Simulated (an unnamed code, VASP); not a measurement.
**One calculation of LiBH3, two programs**

```
Li B H
1.0
     3.42788   -3.42788    0.00000
     3.42788    3.42788    0.00000
     0.00000    0.00000    3.42788
Li B H
2 2 6
Direct
  0.51401 0.51401 0.47199
  0.01401 0.01401 0.47199
  0.51401 0.01401 0.97199
  0.01401 0.51401 0.97199
  0.26500 0.26500 0.00000
  0.76500 0.23500 0.00000
  0.50000 0.00000 0.50000
  0.73500 0.73500 0.00000
  0.23500 0.76500 0.00000
  0.00000 0.50000 0.50000
```

Alike in both runs: task relaxation of cell and atoms; functional PBE; k mesh 4 × 4 × 6; occupations gaussian, width 0.1 eV; no spin polarisation.

|  | VASP | unnamed code |
| --- | --- | --- |
| version | VASP 6.6.1 | unnamed code |
| potentials or method | VASP PAW PBE potentials, release 64 (Li_sv, B, H) | scalar-relativistic, plane waves, PAW |
| plane-wave cutoff (eV) | 600 | 420 |
| valence electrons in the cell | 18 | 18 |

VASP gave:

```
gap on the k mesh at the Fermi level, each at its own relaxed structure (eV)  : none
relaxed volume (Å³/atom)                                                      : 6.97
relaxed length of the cell vector where the two differ most in proportion (Å) : 3.768
```

Question: Estimate the unnamed code's values.

Answer: gap on the k mesh at the Fermi level, each at its own relaxed structure (eV): none; relaxed volume (Å³/atom): 7.41; relaxed length of the cell vector where the two differ most in proportion (Å): 3.905.

A gap of «none» marks a metal or a gap that the smearing closes. One of these differences is far larger than is usual between the two programs; its cause wasn't traced.

Noted on VASP's run: the cutoff is under 1.25 times that of the potentials, so the pressure is a little rough.

Time and hardware:

- unnamed code: 266 s of wall time on 1 thread of an AMD EPYC (Zen 3), started by `dft run input.yaml --threads 1 --pin off --max-ram 2560MiB --backend cpu --events-out ev --progress --plain --runs-dir out`.

Each time is that of a single run on a host shared with other jobs, which can slow it. The unnamed code's time covers its whole relaxation, of 24 steps. The unnamed code was a development build. These times show the scale of the cost.
